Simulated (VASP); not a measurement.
A run of VASP 6.6.1:

File INCAR:

```
SYSTEM = Na3Al
  ALGO = Normal
  EDIFF = 1E-7
  EDIFFG = -0.01
  ENCUT = 500
  GGA = PE
  GGA_COMPAT = .False.
  IBRION = 2
  ISIF = 3
  ISMEAR = -1
  LASPH = .True.
  LCHARG = .False.
  LREAL = .False.
  LWAVE = .False.
  NELM = 120
  NELMIN = 4
  NSW = 80
  PREC = Accurate
  PSTRESS = 400.0
  SIGMA = 0.1
```

File KPOINTS:

```
k-points
0
Gamma
  4 4 4
  0 0 0
```

POSCAR

```
Na3Al
1.0
    4.8300000000      0.0000000000      0.0000000000
    0.0000000000      4.8300000000      0.0000000000
    0.0000000000      0.0000000000      4.8300000000
Al Na
1 3
Direct
    0.0000000000      0.0000000000      0.0000000000
    0.0000000000      0.5000000000      0.5000000000
    0.5000000000      0.0000000000      0.5000000000
    0.5000000000      0.5000000000      0.0000000000
```

Potentials or basis: VASP PAW PBE potentials, release 64 (Al, Na_pv).

The run is started by

```sh
$ cat potpaw_PBE.64/Al/POTCAR potpaw_PBE.64/Na_pv/POTCAR > POTCAR
$ mpirun -np 1 vasp_std > vasp.out
```

Hardware: 1 thread of Intel Xeon 8481C (shared host).

Task: Estimate the wall time of this run.

Result: Run time: 64 s on 1 thread of Intel Xeon 8481C (shared host), peak memory 0.21 GiB. Counts: scf iterations 58, k points 10, ion steps 5.
